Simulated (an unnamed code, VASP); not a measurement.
Two plane-wave programs on Zr6GeRu

The input INCAR:

```
SYSTEM = Zr6GeRu
PREC = Accurate ; ENCUT = 600
EDIFF = 1E-6 ; ISMEAR = 0
SIGMA = 0.2 ; LREAL = .False.
LASPH = .True. ; NELM = 100
ALGO = Normal ; ISIF = 3
LWAVE = .False. ; LCHARG = .False.
GGA = PE ; IBRION = 2
NSW = 36 ; EDIFFG = -0.08
```

File KPOINTS:

```
Automatic mesh
0
Gamma
  3 3 3
  0 0 0
```

POSCAR

```
Zr6GeRu
1.0
    5.1585777800      0.0000000000      0.0000000000
    0.0000000000      5.1585777800      0.0000000000
    0.0000000000      0.0000000000      5.1585777800
Zr Ge Ru
6 1 1
Direct
    0.0000000000      0.5000000000      0.7587450100
    0.5000000000      0.2412549900      0.0000000000
    0.7587450100      0.0000000000      0.5000000000
    0.0000000000      0.5000000000      0.2412549900
    0.5000000000      0.7587450100      0.0000000000
    0.2412549900      0.0000000000      0.5000000000
    0.5000000000      0.5000000000      0.5000000000
    0.0000000000      0.0000000000      0.0000000000
```

Input for the unnamed code:

```yaml
crystal:
  lattice:
    - [5.15857778, 0.0, 0.0]
    - [0.0, 5.15857778, 0.0]
    - [0.0, 0.0, 5.15857778]
  atoms:
    - { symbol: Zr, position: [0.0, 0.5, 0.75874501] }
    - { symbol: Zr, position: [0.5, 0.24125499, 0.0] }
    - { symbol: Zr, position: [0.75874501, 0.0, 0.5] }
    - { symbol: Zr, position: [0.0, 0.5, 0.24125499] }
    - { symbol: Zr, position: [0.5, 0.75874501, 0.0] }
    - { symbol: Zr, position: [0.24125499, 0.0, 0.5] }
    - { symbol: Ge, position: [0.5, 0.5, 0.5] }
    - { symbol: Ru, position: [0.0, 0.0, 0.0] }
basis:
  ecutwfc: 420
kpoints:
  mp_grid: { grid: [3, 3, 3] }
hamiltonian:
  xc: pbe
scf:
  occupations: { method: gaussian, width: 0.2 }
  lower_state_search: "off"
output:
  forces: true
  stress: true
  eigenvalues: true
relax:
  adjacent_minimum: "off"
  f_tol: 0.08
  max_steps: 16
  cell: { stress_tol: 0.8 }
```

Change from the starting cell: species swapped into the Nb6SiSn type (Pm-3, No. 200).

Alike in both runs: task relaxation of cell and atoms; functional PBE; k mesh 3 × 3 × 3; occupations gaussian, width 0.2 eV; no spin polarisation.

|  | VASP | unnamed code |
| --- | --- | --- |
| version | VASP 6.6.1 | unnamed code |
| potentials or method | VASP PAW PBE potentials, release 64 (Zr_sv, Ge_d, Ru_pv), cutoff 600 eV | scalar-relativistic, plane waves, PAW |
| valence electrons in the cell | 100 | 102 |

```csv
,VASP,unnamed code,unnamed code less VASP
"gap on the k mesh at the Fermi level, each at its own relaxed structure (eV)",none,none,-
relaxed volume (Å³/atom),20.19,20.22,+0.028
relaxed cell length with the largest relative difference (Å),5.446,5.449,+0.0025
```

A gap of «none» marks a metal or a gap that the smearing closes. VASP's potentials hold 100 valence electrons a cell and the unnamed code's 102, so a difference there can come from the potentials and not from the codes.

The k mesh is coarse, so the values compare programs but aren't converged. Noted on VASP's run: the volume moved by over 15 %.

Cost of the runs:

- unnamed code: 23 s of wall time on 1 thread of an Intel Xeon at 2.7 GHz, started by `dft run input.yaml --threads 1 --pin off --max-ram 2560MiB --backend cpu --events-out ev --progress --plain --runs-dir out`.

Each time is that of a single run on a host shared with other jobs, which can slow it. The unnamed code's time covers its whole relaxation, of 5 steps. The unnamed code was a development build.
